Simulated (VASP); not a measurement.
# TmSb2Cl2 (P4/mmm) in VASP: relaxation of cell and atoms with PBE

Aim: the relaxation of cell and atoms of TmSb2Cl2 with PBE.

Everything below comes from runs of VASP 6.6.1. Logs are shortened: lines on timing, memory, paths and dates and some standing lists are left out, and cuts for length are marked.

### 1 The cell of the first run

Symmetry: P4/mmm, No. 123, tetragonal system. Conventional cell: a = 5.079 Å, b = 5.079 Å, c = 6.036 Å, α = 90.00°, β = 90.00°, γ = 90.00°. Tm (site symmetry 4/mmm) has 2 Cl at 3.02 Å and 8 Sb at 3.94 Å within 4.0 Å. Sb (site symmetry mmm) has 4 Cl at 2.54 Å within 3.4 Å. Cl (site symmetry 4/mmm) has 4 Sb at 2.54 Å and 2 Tm at 3.02 Å within 3.4 Å. Within 3.4 Å of Cl (site symmetry 4/mmm) lie 4 Sb at 2.54 Å.

The cell was generated, and may not be a known phase.

### 2 Relaxation of cell and atoms, PBE

Contents of INCAR:

```
  PREC = Accurate
  ENCUT = 690
  EDIFF = 1E-7
  ISMEAR = 0
  SIGMA = 0.1
  LREAL = False
  LASPH = True
  NELM = 300
  ALGO = All
  ISIF = 3
  LWAVE = False
  LCHARG = False
  GGA = PE
  IBRION = 2
  NSW = 90
  EDIFFG = -0.04
  GGA_COMPAT = False
  NELMIN = 4
  LMAXMIX = 6
  ISEARCH = 1
  KPAR = 4
```

Contents of KPOINTS:

```
regular mesh
0
Gamma
  4 4 4
```

Contents of POSCAR:

```
TmSb2Cl2
1.0
    5.0792376800      0.0000000000      0.0000000000
    0.0000000000      5.0792376800      0.0000000000
    0.0000000000      0.0000000000      6.0361853000
Tm Sb Cl
1 2 2
Direct
    0.0000000000      0.0000000000      0.5000000000
    0.0000000000      0.5000000000      0.0000000000
    0.5000000000      0.0000000000      0.0000000000
    0.0000000000      0.0000000000      0.0000000000
    0.5000000000      0.5000000000      0.0000000000
```

Potentials or basis: VASP PAW PBE potentials, release 64 (Tm, Sb, Cl).

On the command line:

```sh
> cat potpaw_PBE.64/Tm/POTCAR potpaw_PBE.64/Sb/POTCAR potpaw_PBE.64/Cl/POTCAR > POTCAR
> mpirun -np 4 vasp_std > vasp.out
```

OUTCAR:

```text
PREC = Accurate
   ENCUT = 690
   EDIFF = 1E-7
   ISMEAR = 0
   LREAL = False
   LASPH = True
   NELM = 300
   ISIF = 3
   GGA = PE
   IBRION = 2
   NSW = 90
   EDIFFG = -0.04
   NELMIN = 4

 ion  position               nearest neighbor table
   1  0.000  0.000  0.500-   4 3.02   4 3.02
   2  0.000  0.500  0.000-   4 2.54   5 2.54   4 2.54   5 2.54   3 3.59   3 3.59   3 3.59   3 3.59

   3  0.500  0.000  0.000-   4 2.54   5 2.54   5 2.54   4 2.54   2 3.59   2 3.59   2 3.59   2 3.59

   4  0.000  0.000  0.000-   2 2.54   3 2.54   2 2.54   3 2.54   1 3.02   1 3.02
   5  0.500  0.500  0.000-   2 2.54   3 2.54   3 2.54   2 2.54

  LATTYP: Found a simple tetragonal cell.
 ALAT       =     5.0792376800
 C/A-ratio  =     1.1884037882

  Lattice vectors:

 A1 = (   5.0792376800,   0.0000000000,   0.0000000000)
 A2 = (   0.0000000000,   5.0792376800,   0.0000000000)
 A3 = (   0.0000000000,   0.0000000000,   6.0361853000)

Analysis of symmetry for initial positions (statically):
=====================================================================
 Subroutine PRICEL returns:
 Original cell was already a primitive cell.

 Routine SETGRP: Setting up the symmetry group for a
 simple tetragonal supercell.

 Subroutine GETGRP returns: Found 16 space group operations
 (whereof 16 operations were pure point group operations)
 out of a pool of 16 trial point group operations.

The static configuration has the point symmetry D_4h.

Analysis of symmetry for dynamics (positions and initial velocities):
=====================================================================
 Subroutine PRICEL returns:
 Original cell was already a primitive cell.

 Routine SETGRP: Setting up the symmetry group for a
 simple tetragonal supercell.

 Subroutine GETGRP returns: Found 16 space group operations
 (whereof 16 operations were pure point group operations)
 out of a pool of 16 trial point group operations.

The dynamic configuration has the point symmetry D_4h.

 Subroutine INISYM returns: Found 16 space group operations
 (whereof 16 operations are pure point group operations),
 and found     1 'primitive' translations

----------------------------------------------------------------------------------------

                                     Primitive cell

  volume of cell :     155.7255

  direct lattice vectors                    reciprocal lattice vectors
     5.079237680  0.000000000  0.000000000     0.196879938  0.000000000  0.000000000
     0.000000000  5.079237680  0.000000000     0.000000000  0.196879938  0.000000000
     0.000000000  0.000000000  6.036185300     0.000000000  0.000000000  0.165667545

  length of vectors
     5.079237680  5.079237680  6.036185300     0.196879938  0.196879938  0.165667545

  position of ions in fractional coordinates (direct lattice)
     0.000000000  0.000000000  0.500000000
     0.000000000  0.500000000  0.000000000
     0.500000000  0.000000000  0.000000000
     0.000000000  0.000000000  0.000000000
     0.500000000  0.500000000  0.000000000

  ion indices of the primitive-cell ions
   primitive index   ion index
                 1           1
                 2           2
                 3           3
                 4           4
                 5           5

----------------------------------------------------------------------------------------

 KPOINTS: regular mesh

Automatic generation of k-mesh.
 Grid dimensions read from file:
 generate k-points for:    4    4    4

 Generating k-lattice:

  Cartesian coordinates                     Fractional coordinates (reciprocal lattice)
     0.049219985  0.000000000  0.000000000     0.250000000  0.000000000  0.000000000
     0.000000000  0.049219985  0.000000000     0.000000000  0.250000000  0.000000000
     0.000000000  0.000000000  0.041416886     0.000000000  0.000000000  0.250000000

  Length of vectors
     0.049219985  0.049219985  0.041416886

  Shift w.r.t. Gamma in fractional coordinates (k-lattice)
     0.000000000  0.000000000  0.000000000

 Subroutine IBZKPT returns following result:
 ===========================================

 Found     18 irreducible k-points:

 Following reciprocal coordinates:
            Coordinates               Weight
  0.000000  0.000000  0.000000      1.000000
  0.250000  0.000000  0.000000      4.000000
  0.500000  0.000000  0.000000      2.000000
  0.250000  0.250000  0.000000      4.000000
  0.500000  0.250000  0.000000      4.000000
  0.500000  0.500000  0.000000      1.000000
[... 10 lines left out ...]
  0.500000  0.250000  0.500000      4.000000
  0.500000  0.500000  0.500000      1.000000
   k-points           NKPTS =     18   k-points in BZ     NKDIM =     18   number of bands    NBANDS=     28
   number of dos      NEDOS =    301   number of ions     NIONS =      5
   total plane-waves  NPLWV = 124416
   dimension x,y,z NGX =    48 NGY =   48 NGZ =   54
   dimension x,y,z NGXF=    96 NGYF=   96 NGZF=  108
   ions per type =               1   2   2
   NGX,Y,Z   is equivalent  to a cutoff of  15.71, 15.71, 14.87 a.u.
   NGXF,Y,Z  is equivalent  to a cutoff of  31.42, 31.42, 29.74 a.u.
 SYSTEM =  unknown system
   PREC   = accura    normal or accurate (medium, high low for compatibility)
   ISTART =      0    job   : 0-new  1-cont  2-samecut
   ICHARG =      2    charge: 1-file 2-atom 10-const
   ISPIN  =      1    spin polarized calculation?
   LNONCOLLINEAR =      F non collinear calculations
   LSORBIT =      F    spin-orbit coupling
   LASPH  =      T    aspherical Exc in radial PAW
   ENCUT  =  690.0 eV  50.71 Ry    7.12 a.u.  10.88 10.88 12.93*2*pi/ulx,y,z
   NELM   =    300;   NELMIN=  4; NELMDL= -5     # of ELM steps
   EDIFF  = 0.1E-06   stopping-criterion for ELM
   LREAL  =      F    real-space projection
   EDIFFG = -.4E-01   stopping-criterion for IOM
   NSW    =     90    number of steps for IOM
   IBRION =      2    ionic relax: 0-MD 1-quasi-New 2-CG
   NFREE  =      1    steps in history (QN), initial steepest desc. (CG)
   ISIF   =      3    stress and relaxation
   ISYM   =      2    0-nonsym 1-usesym 2-fastsym
   POTIM  = 0.5000    time-step for ionic-motion
   TEBEG  =    0.0;   TEEND  =   0.0 temperature during run
   PSTRESS=    0.0 pullay stress
   NELECT =      47.0000    total number of electrons
   NUPDOWN=      -1.0000    fix difference up-down
   EMIN   =  10.00;   EMAX   =-10.00  energy-range for DOS
   EFERMI =   0.00;   METHOD = LEGACY
   ISMEAR =     0;   SIGMA  =   0.10  broadening in eV -4-tet -1-fermi 0-gaus
   EFERMI_NEDOS =   21; number of points for ismear=-14 and -15
   IALGO  =     58    algorithm
   IMIX   =      4    mixing-type and parameters
     AMIX     =   0.40;   BMIX     =  1.00
     AMIX_MAG =   1.60;   BMIX_MAG =  1.00
  volume/ion in A,a.u.               =      31.15       210.18
  Fermi-wavevector in a.u.,A,eV,Ry     =   1.098131  2.075167 16.407159  1.205892
  Thomas-Fermi vector in A             =   2.234503
   LORBIT       =      0    0 simple, 1 ext, 2 COOP (PROOUT), +10 PAW based schemes
   GGA     = PE    functional components
   LHFCALC =     F    Hartree Fock is set to
   AEXX    =    0.0000 exact exchange contribution
   IVDW    =     0    specifies the selected vdW correction
   LEPSILON=     F    determine dielectric tensor
   LRPA    =     F    only Hartree local field effects (RPA)
 conjugate gradient relaxation of ions
 non-spin polarized calculation
 Gauss-broadening in eV      SIGMA  =   0.10
  energy-cutoff  :      690.00
  volume of cell :      155.73
 maximum number of plane-waves:      6444
 NGX is ok and might be reduce to    48

--------------------------------------- Ionic step        1  -------------------------------------------

 number of electron      47.0000008 magnetization

 Free energy of the ion-electron system (eV)
  ---------------------------------------------------
  ext. energy  EPLUGINS =         0.00000000
  ---------------------------------------------------
  free energy    TOTEN  =       -13.35935314 eV

  energy without entropy =      -13.23397692  energy(sigma->0) =      -13.29666503

------------------------ aborting loop because EDIFF is reached ----------------------------------------

  FORCE on cell =-STRESS in cart. coord.  units (eV):
  Direction    XX          YY          ZZ          XY          YZ          ZX
  --------------------------------------------------------------------------------------
  -------------------------------------------------------------------------------------
  Total       21.8772059     21.8772059     -4.6557614      0.0000000      0.0000000      0.0000000
  in kB      225.0830554    225.0830554    -47.9006785      0.0000000      0.0000000      0.0000000
  external PRESSURE =     134.0884774 kB  Pullay stress =       0.0000000 kB
[... 258 lines left out ...]
  energy  without entropy=      -16.3268590572  energy(sigma->0) =      -16.37738420

--------------------------------------- Ionic step        8  -------------------------------------------

 number of electron      46.9999988 magnetization

 Free energy of the ion-electron system (eV)
  ---------------------------------------------------
  ext. energy  EPLUGINS =         0.00000000
  ---------------------------------------------------
  free energy    TOTEN  =       -16.42882168 eV

  energy without entropy =      -16.32694272  energy(sigma->0) =      -16.37788220

 E-fermi :   3.0755     XC(G=0):  -8.1190

 val. band max:        3.0742128274   @ k =   0.5000   0.0000   0.5000
 cond. band min:       3.1368707297   @ k =   0.2500   0.2500   0.2500
 fundamental gap:      0.0626579023
 Fermi energy:         3.0754837246

 k-point     1 :       0.0000    0.0000    0.0000
  band No.  band energies     occupation
      1     -47.1694      2.00000
      2     -20.7811      2.00000
      3     -20.6388      2.00000
      4     -20.6388      2.00000
      5     -14.9375      2.00000
      6     -13.0117      2.00000
[... 579 lines left out ...]
  FREE ENERGIE OF THE ION-ELECTRON SYSTEM (eV)
  ---------------------------------------------------
  free  energy   TOTEN  =       -16.4288216807 eV

  energy  without entropy=      -16.3269442786  energy(sigma->0) =      -16.37788298

 reached required accuracy - stopping structural energy minimisation
```

Wall time 70 min (4 MPI ranks of Intel Xeon Platinum 8259CL at 2.50GHz (Skylake/Cascade Lake), shared host); peak memory 0.55 GiB.

What came out:

| Quantity | Value |
| --- | --- |
| Free energy | -16.4288 eV |
| Relaxed volume | 35.52 Å³/atom |
| Relaxed cell | a = 5.863 Å, b = 5.863 Å, c = 5.167 Å, α = 90.00°, β = 90.00°, γ = 90.00° |
| Space group after relaxing (to 0.1 Å) | P4/mmm (No. 123) |
| Energy gained by relaxing | 613.9 meV/atom |
| Ionic steps | 8 |
| Pressure after relaxing | -0.1 GPa |
| Band gap on the k mesh | zero (an odd number of electrons rules out a gap without spin polarisation) |

The path:
| step | energy change (eV) | largest force (eV/Å) | pressure (GPa) | volume (Å³) |
| --- | --- | --- | --- | --- |
| 1 | 0.0000 | 0.0000 | 13.41 | 155.73 |
| 2 | -2.4679 | 0.0000 | -3.56 | 218.15 |
| 3 | -2.6541 | 0.0000 | -1.52 | 197.72 |
| 4 | -2.6575 | 0.0000 | -1.84 | 199.93 |
| 5 | -2.9100 | 0.0000 | -1.35 | 190.06 |
| 6 | -3.0638 | 0.0000 | -0.37 | 179.67 |
| 7 | -3.0686 | 0.0000 | 0.02 | 176.73 |
| 8 | -3.0695 | 0.0000 | -0.11 | 177.62 |

Final structure:
```xyz
5
Lattice="5.8629 0.0000 0.0000 0.0000 5.8629 0.0000 0.0000 0.0000 5.1674" Properties=species:S:1:pos:R:3 pbc="T T T"
Tm    0.0000    0.0000    2.5837
Sb    0.0000    2.9314    0.0000
Sb    2.9314    0.0000    0.0000
Cl    0.0000    0.0000    0.0000
Cl    2.9314    2.9314    0.0000
```

Levels at points of the mesh, in eV from the Fermi level:
```tsv
k point	band 22	band 23	band 24	band 25	band 26	band 27
(0.00, 0.00, 0.00)	0.30	0.33	0.54	1.78	1.76	1.80
(0.50, 0.00, 0.00)	-0.11	-0.10	-0.06	0.17	1.40	1.44
(0.50, 0.50, 0.00)	-0.13	-0.12	-0.11	-0.10	-0.10	0.27
(0.00, 0.00, 0.50)	-0.11	-0.11	1.84	1.84	2.51	2.79
(0.50, 0.00, 0.50)	-0.12	-0.10	-0.10	0.00	1.54	2.15
(0.50, 0.50, 0.50)	-0.11	-0.10	-0.10	-0.08	0.12	0.33
```

Caveat: a cell axis changed by over 15 % at a fixed basis, so the end point is rough; spin-orbit coupling is left out, which moves the levels of the heavy elements; an odd number of electrons without spin polarisation forces a metal; a magnetic or distorted state may lie lower; the run has no spin polarisation; semilocal functionals describe open f shells poorly, which spoils levels, moments and volumes. Spin polarisation is off, so any magnetic state and its effect on volume and gap are missing.

The gap in the log of VASP goes by the Fermi energy; the results here count the filled bands.